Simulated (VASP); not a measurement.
# W (I4/mmm) in VASP: notebook

W is run at these levels: PBEsol; tasks: single point.

Program: VASP 6.6.1. These are calculated values, not measurements. Logs are shortened: lines on timing, memory, paths and dates and some standing lists are left out, and cuts for length are marked.

**1. The cell of the first run**

Symmetry: I4/mmm, No. 139, tetragonal system. Conventional cell: a = 2.914 Å, b = 2.914 Å, c = 3.938 Å, α = 90.00°, β = 90.00°, γ = 90.00°. Within 4.2 Å of W (site symmetry 4/mmm) lie 18 W at 2.85 to 4.12 Å.

**2. Single point, PBEsol (strain +0.015 along x and y, -0.030 along z)**

Contents of INCAR:

```
ALGO = Fast
EDIFF = 1E-6
ENCUT = 520
GGA = PS
ISIF = 2
ISMEAR = 0
LASPH = T
LCHARG = F
LREAL = F
LWAVE = F
NBANDS = 13
NELM = 80
PREC = Accurate
SIGMA = 0.15
```

Contents of KPOINTS:

```
k-points
0
Gamma
  20 20 20
```

Contents of POSCAR:

```
W
1.0
    0.0000000000      2.0604500000      1.9691000000
    2.0604500000      0.0000000000      1.9691000000
    2.0604500000      2.0604500000      0.0000000000
W
1
Direct
    0.0000000000      0.0000000000      0.0000000000
```

Potentials or basis: VASP PAW PBE potentials, release 64 (W_sv).

Run with:

```console
> cat potpaw_PBE.64/W_sv/POTCAR > POTCAR
> mpirun -np 1 vasp_std > vasp.out
```

OUTCAR:

```text
EDIFF = 1E-6
   ENCUT = 520
   GGA = PS
   ISIF = 2
   ISMEAR = 0
   LASPH = T
   LREAL = F
   NELM = 80
   PREC = Accurate

 ion  position               nearest neighbor table
   1  0.000  0.000  0.000-

  LATTYP: Found a body centered tetragonal cell.
 ALAT       =     2.9139163346
 C/A-ratio  =     1.3515144389

  Lattice vectors:

 A1 = (   0.0000000000,  -2.0604500000,  -1.9691000000)
 A2 = (   0.0000000000,   2.0604500000,  -1.9691000000)
 A3 = (   2.0604500000,   0.0000000000,   1.9691000000)

Analysis of symmetry for initial positions (statically):
=====================================================================
 Subroutine PRICEL returns:
 Original cell was already a primitive cell.

 Routine SETGRP: Setting up the symmetry group for a
 body centered tetragonal supercell.

 Subroutine GETGRP returns: Found 16 space group operations
 (whereof 16 operations were pure point group operations)
 out of a pool of 16 trial point group operations.

The static configuration has the point symmetry D_4h.

Analysis of symmetry for dynamics (positions and initial velocities):
=====================================================================
 Subroutine PRICEL returns:
 Original cell was already a primitive cell.

 Routine SETGRP: Setting up the symmetry group for a
 body centered tetragonal supercell.

 Subroutine GETGRP returns: Found 16 space group operations
 (whereof 16 operations were pure point group operations)
 out of a pool of 16 trial point group operations.

The dynamic configuration has the point symmetry D_4h.

 Subroutine INISYM returns: Found 16 space group operations
 (whereof 16 operations are pure point group operations),
 and found     1 'primitive' translations

----------------------------------------------------------------------------------------

                                     Primitive cell

  volume of cell :      16.7194

  direct lattice vectors                    reciprocal lattice vectors
     0.000000000  2.060450000  1.969100000    -0.242665437  0.242665437  0.253923112
     2.060450000  0.000000000  1.969100000     0.242665437 -0.242665437  0.253923112
     2.060450000  2.060450000  0.000000000     0.242665437  0.242665437 -0.253923112

  length of vectors
     2.850054212  2.850054212  2.913916335     0.426907456  0.426907456  0.426907456

  position of ions in fractional coordinates (direct lattice)
     0.000000000  0.000000000  0.000000000

  ion indices of the primitive-cell ions
   primitive index   ion index
                 1           1

----------------------------------------------------------------------------------------

 KPOINTS: k-points

Automatic generation of k-mesh.
 Grid dimensions read from file:
 generate k-points for:   20   20   20

 Generating k-lattice:

  Cartesian coordinates                     Fractional coordinates (reciprocal lattice)
    -0.012133272  0.012133272  0.012696156     0.050000000 -0.000000000  0.000000000
     0.012133272 -0.012133272  0.012696156    -0.000000000  0.050000000  0.000000000
     0.012133272  0.012133272 -0.012696156     0.000000000  0.000000000  0.050000000

  Length of vectors
     0.021345373  0.021345373  0.021345373

  Shift w.r.t. Gamma in fractional coordinates (k-lattice)
     0.000000000  0.000000000  0.000000000

 Subroutine IBZKPT returns following result:
 ===========================================

 Found    641 irreducible k-points:

 Following reciprocal coordinates:
            Coordinates               Weight
  0.000000  0.000000  0.000000      1.000000
  0.050000  0.000000  0.000000      8.000000
  0.100000 -0.000000  0.000000      8.000000
  0.150000 -0.000000  0.000000      8.000000
  0.200000 -0.000000  0.000000      8.000000
  0.250000  0.000000  0.000000      8.000000
[... 16 lines left out ...]
 -0.400000  0.050000  0.000000      8.000000
 -0.350000  0.050000  0.000000      8.000000
 [... further k-points ...]
   k-points           NKPTS =    641   k-points in BZ     NKDIM =    641   number of bands    NBANDS=     13
   number of dos      NEDOS =    301   number of ions     NIONS =      1
   total plane-waves  NPLWV =  13824
   dimension x,y,z NGX =    24 NGY =   24 NGZ =   24
   dimension x,y,z NGXF=    48 NGYF=   48 NGZF=   48
   ions per type =               1
   NGX,Y,Z   is equivalent  to a cutoff of  14.00, 14.00, 13.69 a.u.
   NGXF,Y,Z  is equivalent  to a cutoff of  28.00, 28.00, 27.39 a.u.
 SYSTEM =  unknown system
   PREC   = accura    normal or accurate (medium, high low for compatibility)
   ISTART =      0    job   : 0-new  1-cont  2-samecut
   ICHARG =      2    charge: 1-file 2-atom 10-const
   ISPIN  =      1    spin polarized calculation?
   LNONCOLLINEAR =      F non collinear calculations
   LSORBIT =      F    spin-orbit coupling
   LASPH  =      T    aspherical Exc in radial PAW
   ENCUT  =  520.0 eV  38.22 Ry    6.18 a.u.   5.30  5.30  5.42*2*pi/ulx,y,z
   NELM   =     80;   NELMIN=  2; NELMDL= -5     # of ELM steps
   EDIFF  = 0.1E-05   stopping-criterion for ELM
   LREAL  =      F    real-space projection
   EDIFFG = 0.1E-04   stopping-criterion for IOM
   NSW    =      0    number of steps for IOM
   IBRION =     -1    ionic relax: 0-MD 1-quasi-New 2-CG
   NFREE  =      0    steps in history (QN), initial steepest desc. (CG)
   ISIF   =      2    stress and relaxation
   ISYM   =      2    0-nonsym 1-usesym 2-fastsym
   POTIM  = 0.5000    time-step for ionic-motion
   TEBEG  =    0.0;   TEEND  =   0.0 temperature during run
   PSTRESS=    0.0 pullay stress
   NELECT =      14.0000    total number of electrons
   NUPDOWN=      -1.0000    fix difference up-down
   EMIN   =  10.00;   EMAX   =-10.00  energy-range for DOS
   EFERMI =   0.00;   METHOD = LEGACY
   ISMEAR =     0;   SIGMA  =   0.15  broadening in eV -4-tet -1-fermi 0-gaus
   EFERMI_NEDOS =   21; number of points for ismear=-14 and -15
   IALGO  =     68    algorithm
   IMIX   =      4    mixing-type and parameters
     AMIX     =   0.40;   BMIX     =  1.00
     AMIX_MAG =   1.60;   BMIX_MAG =  1.00
  volume/ion in A,a.u.               =      16.72       112.83
  Fermi-wavevector in a.u.,A,eV,Ry     =   1.543039  2.915921 32.395049  2.380969
  Thomas-Fermi vector in A             =   2.648758
   LORBIT       =      0    0 simple, 1 ext, 2 COOP (PROOUT), +10 PAW based schemes
   GGA     = PS    functional components
   LHFCALC =     F    Hartree Fock is set to
   AEXX    =    0.0000 exact exchange contribution
   IVDW    =     0    specifies the selected vdW correction
   LEPSILON=     F    determine dielectric tensor
   LRPA    =     F    only Hartree local field effects (RPA)
 non-spin polarized calculation
 RMM-DIIS sequential band-by-band and
 Gauss-broadening in eV      SIGMA  =   0.15
  energy-cutoff  :      520.00
  volume of cell :       16.72
 maximum number of plane-waves:       471
 NGX is ok and might be reduce to    24

 number of electron      14.0000002 magnetization

 Free energy of the ion-electron system (eV)
  ---------------------------------------------------
  ext. energy  EPLUGINS =         0.00000000
  ---------------------------------------------------
  free energy    TOTEN  =       -13.31152134 eV

  energy without entropy =      -13.29853237  energy(sigma->0) =      -13.30502685

 E-fermi :  10.1231     XC(G=0): -13.4534

 val. band max:       10.1227937342   @ k =  -0.2500   0.0500   0.0000
 cond. band min:      10.1235573608   @ k =   0.4500   0.3000   0.0000
 fundamental gap:      0.0007636265
 Fermi energy:        10.1230687920

 k-point     1 :       0.0000    0.0000    0.0000
  band No.  band energies     occupation
      1     -63.6122      2.00000
      2     -27.2688      2.00000
      3     -27.2688      2.00000
      4     -27.2402      2.00000
      5       1.1586      2.00000
      6       9.3494      2.00000
      7       9.3494      2.00000
      8       9.9177      1.94720
      9      12.1234      0.00000
     10      12.9421      0.00000
     11      22.9026      0.00000
     12      27.4801      0.00000
     13      27.4801      0.00000

 k-point     2 :       0.0500    0.0000    0.0000
  band No.  band energies     occupation
      1     -63.6098      2.00000
      2     -27.2915      2.00000
      3     -27.2733      2.00000
      4     -27.2486      2.00000
      5       1.2668      2.00000
      6       9.3132      2.00000
      7       9.3994      2.00000
      8       9.9200      1.94444
      9      12.0869      0.00000
     10      12.8862      0.00000
     11      23.1208      0.00000
     12      27.2282      0.00000
     13      27.6771      0.00000

 k-point     3 :       0.1000   -0.0000    0.0000
  band No.  band energies     occupation
      1     -63.6029      2.00000
      2     -27.3698      2.00000
      3     -27.2863      2.00000
      4     -27.2599      2.00000
      5       1.5824      2.00000
      6       9.1629      2.00000
      7       9.5299      2.00000
      8       9.9843      1.80917
      9      12.0079      0.00000
     10      12.7454      0.00000
     11      23.7216      0.00000
     12      26.4117      0.00000
     13      28.2529      0.00000
[... 305 lines left out ...]
 k-point    23 :      -0.4000    0.0500    0.0000
  band No.  band energies     occupation
      1     -63.5197      2.00000
      2     -28.2607      2.00000
      3     -27.4342      2.00000
      4     -27.3823      2.00000
      5       4.6034      2.00000
      6       9.1518      2.00000
      7       9.4575      2.00000
      8      10.0529      1.49156
      9      14.3933      0.00000
     10      14.7783      0.00000
     11      20.7585      0.00000
     12      23.3617      0.00000
     13      29.2172      0.00000

 k-point    24 :      -0.3500    0.0500    0.0000
  band No.  band energies     occupation
      1     -63.5296      2.00000
      2     -28.1587      2.00000
      3     -27.4128      2.00000
      4     -27.3750      2.00000
      5       4.4632      2.00000
      6       9.1730      2.00000
      7       9.2976      2.00000
      8       9.8224      1.99541
      9      13.6789      0.00000
     10      14.3560      0.00000
     11      21.5294      0.00000
     12      24.4146      0.00000
     13      30.1004      0.00000

 [... further k-points ...]
[... 5 lines left out ...]
  --------------------------------------------------------------------------------------
  -------------------------------------------------------------------------------------
  Total       -0.7741766     -0.7741766     -2.2271442      0.0000000      0.0000000      0.0000000
  in kB      -74.1871518    -74.1871518   -213.4209194      0.0000000      0.0000000      0.0000000
  external PRESSURE =    -120.5984077 kB  Pullay stress =       0.0000000 kB

 VOLUME and BASIS-vectors are now :
 -----------------------------------------------------------------------------
  energy-cutoff  :      520.00
  volume of cell :       16.72
      direct lattice vectors                 reciprocal lattice vectors
     0.000000000  2.060450000  1.969100000    -0.242665437  0.242665437  0.253923112
     2.060450000  0.000000000  1.969100000     0.242665437 -0.242665437  0.253923112
     2.060450000  2.060450000  0.000000000     0.242665437  0.242665437 -0.253923112

 POSITION                                       TOTAL-FORCE (eV/Angst)
 -----------------------------------------------------------------------------------
      0.00000      0.00000      0.00000        -0.000000      0.000000     -0.000000
 -----------------------------------------------------------------------------------
    total drift:                               -0.000000      0.000000     -0.000000

  FREE ENERGIE OF THE ION-ELECTRON SYSTEM (eV)
  ---------------------------------------------------
  free  energy   TOTEN  =       -13.3115213389 eV

  energy  without entropy=      -13.2985323696  energy(sigma->0) =      -13.30502685
```

Run time: 1.7 min. Hardware: 1 thread of Intel Xeon Platinum 8259CL at 2.50GHz (Skylake/Cascade Lake), shared host; peak memory 0.25 GiB.

Results:

- Free energy: -13.3115 eV
- Pressure: -12.1 GPa
- Band gap on the k mesh: zero (bands 7 and 8 overlap by 4.07 eV)

Caveat: the cell differs from its parent crystal (strain +0.015 along x and y, -0.030 along z); the stress differs along the axes, from -21 to -7 GPa; the PAW data sets were made with another functional, which shifts forces and pressure a little; spin-orbit coupling is left out, which moves the levels of the heavy elements.

**3. Single point, PBEsol (strain +0.030 along x and y, -0.030 along z)**

Contents of INCAR:

```
ALGO = Fast
EDIFF = 1E-6
ENCUT = 520
GGA = PS
ISIF = 2
ISMEAR = 0
LASPH = True
LCHARG = True
LELF = True
LREAL = False
LVHAR = True
LWAVE = False
NBANDS = 13
NELM = 60
PREC = Accurate
SIGMA = 0.15
```

KPOINTS is that of step 2.

Contents of POSCAR:

```
W
1.0
    0.0000000000      2.0909000000      1.9691000000
    2.0909000000      0.0000000000      1.9691000000
    2.0909000000      2.0909000000      0.0000000000
W
1
Direct
    0.0000000000      0.0000000000      0.0000000000
```

Potentials or basis: VASP PAW PBE potentials, release 64 (W_sv).

Run with:

```console
> cat potpaw_PBE.64/W_sv/POTCAR > POTCAR
> mpirun -np 1 vasp_std > vasp.out
```

Wall time 95 s (1 thread of Intel Xeon Platinum 8259CL at 2.50GHz (Skylake/Cascade Lake), shared host); peak memory 0.25 GiB.

The run converged. Its results:

```yaml
Free_energy: -13.2785 eV
Pressure: -19.3 GPa
Band_gap_on_the_k_mesh: zero (bands 7 and 8 overlap by 4.01 eV)
```

Stress tensor (GPa, compression positive):
```
-13.89   0.00   0.00
  0.00 -13.89   0.00
  0.00   0.00 -30.00
```

Levels at points of the mesh, in eV from the Fermi level:
| k point | band 3 | band 4 | band 5 | band 6 | band 7 | band 8 | band 9 | band 10 | band 11 | band 12 |
| --- | --- | --- | --- | --- | --- | --- | --- | --- | --- | --- |
| (0.00, 0.00, 0.00) | -37.53 | -37.50 | -8.85 | -0.82 | -0.82 | -0.10 | 1.75 | 2.77 | 12.72 | 17.01 |
| (0.50, 0.00, 0.00) | -37.70 | -37.60 | -5.45 | -1.23 | -0.37 | 0.44 | 4.34 | 4.88 | 9.51 | 12.24 |
| (0.50, 0.50, 0.00) | -37.95 | -37.95 | -5.21 | -4.42 | 3.51 | 4.54 | 5.32 | 5.32 | 10.64 | 10.64 |
| (0.50, 0.00, 0.50) | -37.88 | -37.79 | -5.30 | -4.24 | 2.35 | 4.50 | 4.86 | 5.65 | 11.16 | 11.55 |

Caveat: the cell differs from its parent crystal (strain +0.030 along x and y, -0.030 along z); the stress differs along the axes, from -30 to -14 GPa; the PAW data sets were made with another functional, which shifts forces and pressure a little; spin-orbit coupling is left out, which moves the levels of the heavy elements.

[end of part 1 of 2]
